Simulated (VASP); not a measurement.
# Ge (Pm-3m) in VASP: further runs

Runs on Ge. Level: PBE. Tasks: single point.

Everything below comes from runs of VASP 6.6.1. Logs are shortened: lines on timing, memory, paths and dates and some standing lists are left out, and cuts for length are marked.

## 1. The cell of the first run

The structure is cubic, space group Pm-3m (No. 221). The conventional cell has a = 2.675 Å, b = 2.675 Å, c = 2.675 Å, α = 90.00°, β = 90.00°, γ = 90.00°. Within 3.5 Å of Ge (site symmetry m-3m) lie 6 Ge at 2.68 Å.

## 2. Single point, PBE (volume scaled by 0.96)

INCAR reads:

```
  ALGO = Normal
  EDIFF = 1E-7
  ENCUT = 520
  GGA = PE
  ISIF = 2
  ISMEAR = -1
  LASPH = T
  LCHARG = F
  LREAL = F
  LWAVE = F
  NBANDS = 13
  NELM = 80
  PREC = Accurate
  SIGMA = 0.05
```

KPOINTS reads:

```
k-points
0
Gamma
  13 13 13
```

POSCAR reads:

```
Ge
1.0
    2.6754197873      0.0000000000      0.0000000000
    0.0000000000      2.6754197873      0.0000000000
    0.0000000000      0.0000000000      2.6754197873
Ge
1
Direct
    0.0000000000      0.0000000000      0.0000000000
```

Potentials or basis: VASP PAW PBE potentials, release 64 (Ge_d).

Launch:

```console
$ cat potpaw_PBE.64/Ge_d/POTCAR > POTCAR
$ mpirun -np 1 vasp_std > vasp.out
```

OUTCAR:

```text
EDIFF = 1E-7
   ENCUT = 520
   GGA = PE
   ISIF = 2
   ISMEAR = -1
   LASPH = T
   LREAL = F
   NELM = 80
   PREC = Accurate

 ion  position               nearest neighbor table
   1  0.000  0.000  0.000-

  LATTYP: Found a simple cubic cell.
 ALAT       =     2.6754197873

  Lattice vectors:

 A1 = (   2.6754197873,   0.0000000000,   0.0000000000)
 A2 = (   0.0000000000,   2.6754197873,   0.0000000000)
 A3 = (   0.0000000000,   0.0000000000,   2.6754197873)

Analysis of symmetry for initial positions (statically):
=====================================================================
 Subroutine PRICEL returns:
 Original cell was already a primitive cell.

 Routine SETGRP: Setting up the symmetry group for a
 simple cubic supercell.

 Subroutine GETGRP returns: Found 48 space group operations
 (whereof 48 operations were pure point group operations)
 out of a pool of 48 trial point group operations.

The static configuration has the point symmetry O_h .

Analysis of symmetry for dynamics (positions and initial velocities):
=====================================================================
 Subroutine PRICEL returns:
 Original cell was already a primitive cell.

 Routine SETGRP: Setting up the symmetry group for a
 simple cubic supercell.

 Subroutine GETGRP returns: Found 48 space group operations
 (whereof 48 operations were pure point group operations)
 out of a pool of 48 trial point group operations.

The dynamic configuration has the point symmetry O_h .

 Subroutine INISYM returns: Found 48 space group operations
 (whereof 48 operations are pure point group operations),
 and found     1 'primitive' translations

----------------------------------------------------------------------------------------

                                     Primitive cell

  volume of cell :      19.1503

  direct lattice vectors                    reciprocal lattice vectors
     2.675419787  0.000000000  0.000000000     0.373773120  0.000000000  0.000000000
     0.000000000  2.675419787  0.000000000     0.000000000  0.373773120  0.000000000
     0.000000000  0.000000000  2.675419787     0.000000000  0.000000000  0.373773120

  length of vectors
     2.675419787  2.675419787  2.675419787     0.373773120  0.373773120  0.373773120

  position of ions in fractional coordinates (direct lattice)
     0.000000000  0.000000000  0.000000000

  ion indices of the primitive-cell ions
   primitive index   ion index
                 1           1

----------------------------------------------------------------------------------------

 KPOINTS: k-points

Automatic generation of k-mesh.
 Grid dimensions read from file:
 generate k-points for:   13   13   13

 Generating k-lattice:

  Cartesian coordinates                     Fractional coordinates (reciprocal lattice)
     0.028751778  0.000000000  0.000000000     0.076923077  0.000000000  0.000000000
     0.000000000  0.028751778  0.000000000     0.000000000  0.076923077  0.000000000
     0.000000000  0.000000000  0.028751778     0.000000000  0.000000000  0.076923077

  Length of vectors
     0.028751778  0.028751778  0.028751778

  Shift w.r.t. Gamma in fractional coordinates (k-lattice)
     0.000000000  0.000000000  0.000000000

 Subroutine IBZKPT returns following result:
 ===========================================

 Found     84 irreducible k-points:

 Following reciprocal coordinates:
            Coordinates               Weight
  0.000000  0.000000  0.000000      1.000000
  0.076923  0.000000  0.000000      6.000000
  0.153846  0.000000  0.000000      6.000000
  0.230769  0.000000  0.000000      6.000000
  0.307692  0.000000  0.000000      6.000000
  0.384615  0.000000  0.000000      6.000000
[... 16 lines left out ...]
  0.307692  0.307692  0.000000     12.000000
  0.384615  0.307692  0.000000     24.000000
 [... further k-points ...]
   k-points           NKPTS =     84   k-points in BZ     NKDIM =     84   number of bands    NBANDS=     13
   number of dos      NEDOS =    301   number of ions     NIONS =      1
   total plane-waves  NPLWV =   8000
   dimension x,y,z NGX =    20 NGY =   20 NGZ =   20
   dimension x,y,z NGXF=    40 NGYF=   40 NGZF=   40
   ions per type =               1
   NGX,Y,Z   is equivalent  to a cutoff of  12.43, 12.43, 12.43 a.u.
   NGXF,Y,Z  is equivalent  to a cutoff of  24.86, 24.86, 24.86 a.u.
 SYSTEM =  unknown system
   PREC   = accura    normal or accurate (medium, high low for compatibility)
   ISTART =      0    job   : 0-new  1-cont  2-samecut
   ICHARG =      2    charge: 1-file 2-atom 10-const
   ISPIN  =      1    spin polarized calculation?
   LNONCOLLINEAR =      F non collinear calculations
   LSORBIT =      F    spin-orbit coupling
   LASPH  =      T    aspherical Exc in radial PAW
   ENCUT  =  520.0 eV  38.22 Ry    6.18 a.u.   4.97  4.97  4.97*2*pi/ulx,y,z
   NELM   =     80;   NELMIN=  2; NELMDL= -5     # of ELM steps
   EDIFF  = 0.1E-06   stopping-criterion for ELM
   LREAL  =      F    real-space projection
   EDIFFG = 0.1E-05   stopping-criterion for IOM
   NSW    =      0    number of steps for IOM
   IBRION =     -1    ionic relax: 0-MD 1-quasi-New 2-CG
   NFREE  =      0    steps in history (QN), initial steepest desc. (CG)
   ISIF   =      2    stress and relaxation
   ISYM   =      2    0-nonsym 1-usesym 2-fastsym
   POTIM  = 0.5000    time-step for ionic-motion
   TEBEG  =    0.0;   TEEND  =   0.0 temperature during run
   PSTRESS=    0.0 pullay stress
   NELECT =      14.0000    total number of electrons
   NUPDOWN=      -1.0000    fix difference up-down
   EMIN   =  10.00;   EMAX   =-10.00  energy-range for DOS
   EFERMI =   0.00;   METHOD = LEGACY
   ISMEAR =    -1;   SIGMA  =   0.05  broadening in eV -4-tet -1-fermi 0-gaus
   EFERMI_NEDOS =   21; number of points for ismear=-14 and -15
   IALGO  =     38    algorithm
   IMIX   =      4    mixing-type and parameters
     AMIX     =   0.40;   BMIX     =  1.00
     AMIX_MAG =   1.60;   BMIX_MAG =  1.00
  volume/ion in A,a.u.               =      19.15       129.23
  Fermi-wavevector in a.u.,A,eV,Ry     =   1.474774  2.786919 29.592119  2.174959
  Thomas-Fermi vector in A             =   2.589505
   LORBIT       =      0    0 simple, 1 ext, 2 COOP (PROOUT), +10 PAW based schemes
   GGA     = PE    functional components
   LHFCALC =     F    Hartree Fock is set to
   AEXX    =    0.0000 exact exchange contribution
   IVDW    =     0    specifies the selected vdW correction
   LEPSILON=     F    determine dielectric tensor
   LRPA    =     F    only Hartree local field effects (RPA)
 non-spin polarized calculation
  energy-cutoff  :      520.00
  volume of cell :       19.15
 maximum number of plane-waves:       526
 NGX is ok and might be reduce to    20
   NGX =  9   NGY =  9   NGZ =  9

 number of electron      13.9999972 magnetization

 Free energy of the ion-electron system (eV)
  ---------------------------------------------------
  ext. energy  EPLUGINS =         0.00000000
  ---------------------------------------------------
  free energy    TOTEN  =        -4.27248855 eV

  energy without entropy =       -4.26800840  energy(sigma->0) =       -4.27024847

 E-fermi :   6.4038     XC(G=0): -11.1004

 val. band max:        6.3981097586   @ k =   0.3077   0.3077   0.0000
 cond. band min:       6.4905280769   @ k =   0.2308   0.0769   0.0000
 fundamental gap:      0.0924183183
 Fermi energy:         6.4037510637

 k-point     1 :       0.0000    0.0000    0.0000
  band No.  band energies     occupation
      1     -18.3688      2.00000
      2     -18.3688      2.00000
      3     -18.0967      2.00000
      4     -18.0967      2.00000
      5     -18.0967      2.00000
      6      -6.7157      2.00000
      7      13.1326      0.00000
      8      13.1326      0.00000
      9      13.1326      0.00000
     10      16.5007      0.00000
     11      16.5007      0.00000
     12      19.1822      0.00000
     13      35.4393      0.00000

 k-point     2 :       0.0769    0.0000    0.0000
  band No.  band energies     occupation
      1     -18.3680      2.00000
      2     -18.3567      2.00000
      3     -18.1008      2.00000
      4     -18.1008      2.00000
      5     -18.0963      2.00000
      6      -6.5963      2.00000
      7      11.4610      0.00000
      8      13.2486      0.00000
      9      13.2486      0.00000
     10      16.6064      0.00000
     11      17.7013      0.00000
     12      19.9591      0.00000
     13      32.9504      0.00000

 k-point     3 :       0.1538    0.0000    0.0000
  band No.  band energies     occupation
      1     -18.3655      2.00000
      2     -18.3230      2.00000
      3     -18.1121      2.00000
      4     -18.1121      2.00000
      5     -18.0954      2.00000
      6      -6.2387      2.00000
      7       8.8839      0.00000
      8      13.5895      0.00000
      9      13.5895      0.00000
     10      16.9220      0.00000
     11      18.5566      0.00000
     12      22.5713      0.00000
     13      30.2526      0.00000
[... 305 lines left out ...]
 k-point    23 :       0.3077    0.3077    0.0000
  band No.  band energies     occupation
      1     -18.2880      2.00000
      2     -18.2087      2.00000
      3     -18.1404      2.00000
      4     -18.1389      2.00000
      5     -18.1354      2.00000
      6      -2.9704      2.00000
      7       5.3795      2.00000
      8       6.3981      1.05635
      9      15.3673      0.00000
     10      16.5165      0.00000
     11      21.0787      0.00000
     12      27.0764      0.00000
     13      27.6201      0.00000

 k-point    24 :       0.3846    0.3077    0.0000
  band No.  band energies     occupation
      1     -18.2786      2.00000
      2     -18.2271      2.00000
      3     -18.1533      2.00000
      4     -18.1381      2.00000
      5     -18.0981      2.00000
      6      -2.0010      2.00000
      7       3.8331      2.00000
      8       6.8045      0.00066
      9      13.6276      0.00000
     10      17.2405      0.00000
     11      22.0335      0.00000
     12      25.7265      0.00000
     13      26.2639      0.00000

 [... further k-points ...]
[... 5 lines left out ...]
  --------------------------------------------------------------------------------------
  -------------------------------------------------------------------------------------
  Total        0.3653835      0.3653835      0.3653835     -0.0000000      0.0000000      0.0000000
  in kB       30.5691777     30.5691777     30.5691777     -0.0000000      0.0000000      0.0000000
  external PRESSURE =      30.5691777 kB  Pullay stress =       0.0000000 kB

 VOLUME and BASIS-vectors are now :
 -----------------------------------------------------------------------------
  energy-cutoff  :      520.00
  volume of cell :       19.15
      direct lattice vectors                 reciprocal lattice vectors
     2.675419787  0.000000000  0.000000000     0.373773120  0.000000000  0.000000000
     0.000000000  2.675419787  0.000000000     0.000000000  0.373773120  0.000000000
     0.000000000  0.000000000  2.675419787     0.000000000  0.000000000  0.373773120

 POSITION                                       TOTAL-FORCE (eV/Angst)
 -----------------------------------------------------------------------------------
      0.00000      0.00000      0.00000         0.000000      0.000000      0.000000
 -----------------------------------------------------------------------------------
    total drift:                                0.000000      0.000000      0.000000

  FREE ENERGIE OF THE ION-ELECTRON SYSTEM (eV)
  ---------------------------------------------------
  free  energy   TOTEN  =        -4.2724885472 eV

  energy  without entropy=       -4.2680083993  energy(sigma->0) =       -4.27024847
```

It took 26 s on 1 thread of Intel Xeon 8259CL, shared host; peak memory 0.13 GiB.

What came out:

* Free energy: -4.2725 eV
* Pressure: 3.1 GPa
* Band gap on the k mesh: zero (band 7 reaches 13.13 eV, above the bottom of band 8 at 4.00 eV)

Levels at points of the mesh, in eV from the Fermi level:
```tsv
k point	band 3	band 4	band 5	band 6	band 7	band 8	band 9	band 10	band 11	band 12
(0.00, 0.00, 0.00)	-24.50	-24.50	-24.50	-13.12	6.73	6.73	6.73	10.10	10.10	12.78
```

## 3. Single point, PBE (volume scaled by 0.98)

INCAR reads:

```
SYSTEM = Ge
ALGO     = Normal         ! electronic algorithm
EDIFF    = 1E-6           ! SCF threshold, eV
ENCUT    = 520            ! plane-wave cutoff, eV
GGA      = PE             ! functional
ISIF     = 2              ! what is computed and relaxed
ISMEAR   = -1             ! smearing method
LASPH    = .TRUE.         ! aspherical terms in the spheres
LCHARG   = .FALSE.        ! write CHGCAR
LREAL    = .FALSE.        ! projectors in reciprocal space
LWAVE    = .FALSE.        ! write WAVECAR
NBANDS   = 13             ! bands
NELM     = 100            ! most SCF steps
PREC     = Accurate       ! precision mode
SIGMA    = 0.05           ! smearing width, eV
```

KPOINTS reads:

```
k-points
0
G
  13 13 13
  0 0 0
```

POSCAR reads:

```
Ge
1.0
    2.6938715413      0.0000000000      0.0000000000
    0.0000000000      2.6938715413      0.0000000000
    0.0000000000      0.0000000000      2.6938715413
Ge
1
Direct
    0.0000000000      0.0000000000      0.0000000000
```

Potentials or basis: VASP PAW PBE potentials, release 64 (Ge_d).

Launch:

```console
$ cat potpaw_PBE.64/Ge_d/POTCAR > POTCAR
$ mpirun -np 1 vasp_std > vasp.out
```

It took 22 s on 1 thread of Intel Xeon 8259CL, shared host; peak memory 0.14 GiB.

It converged, with:

```
Free energy            : -4.2782 eV
Pressure               : 1.3 GPa
Band gap on the k mesh : zero (band 7 reaches 12.80 eV, above the bottom of band 8 at 3.82 eV)
```

Levels at points of the mesh, in eV from the Fermi level:
| k point | band 5 | band 6 | band 7 | band 8 | band 9 | band 10 |
| --- | --- | --- | --- | --- | --- | --- |
| (0.00, 0.00, 0.00) | -24.49 | -12.95 | 6.62 | 6.62 | 6.62 | 10.02 |
